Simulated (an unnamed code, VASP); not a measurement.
**Be: VASP beside the unnamed code**

```
CELL_PARAMETERS angstrom
0.00000 2.13988 2.13988
2.13988 0.00000 2.13988
2.13988 2.13988 0.00000
ATOMIC_POSITIONS crystal
Be 0.87500 0.87500 0.87500
Be 0.12500 0.12500 0.12500
```

Alike in both runs: task relaxation of cell and atoms; functional PBEsol; k mesh 15 × 15 × 15; occupations fermi-dirac, width 0.05 eV; no spin polarisation.

```csv
,VASP,unnamed code
version,VASP 6.6.1,unnamed code
potentials or method,"VASP PAW PBE potentials, release 64 (Be)","PAW with the unnamed code's default frozen-core files, scalar-relativistic"
plane-wave cutoff (eV),600,420
valence electrons in the cell,4,4
```

```csv
,VASP,unnamed code,unnamed code less VASP
relaxed volume (Å³/atom),14.51,14.47,-0.037
relaxed cell length with the largest relative difference (Å),3.449,3.446,-0.0030
```

VASP's potentials were made for PBE, not for PBEsol.

Noted on VASP's run: the volume moved by over 15 %.

Run times:

- unnamed code: 8.7 s of wall time on 1 thread of an Arm Neoverse V1, started by `dft run input.yaml --threads 1 --pin off --max-ram 2048MiB --backend cpu --events-out ev --progress --plain --runs-dir out`.

Each run was timed once on a host shared with other jobs, which can slow it. The unnamed code's time covers its whole relaxation, of 8 steps. The unnamed code was a development build. These times show the scale of the cost.
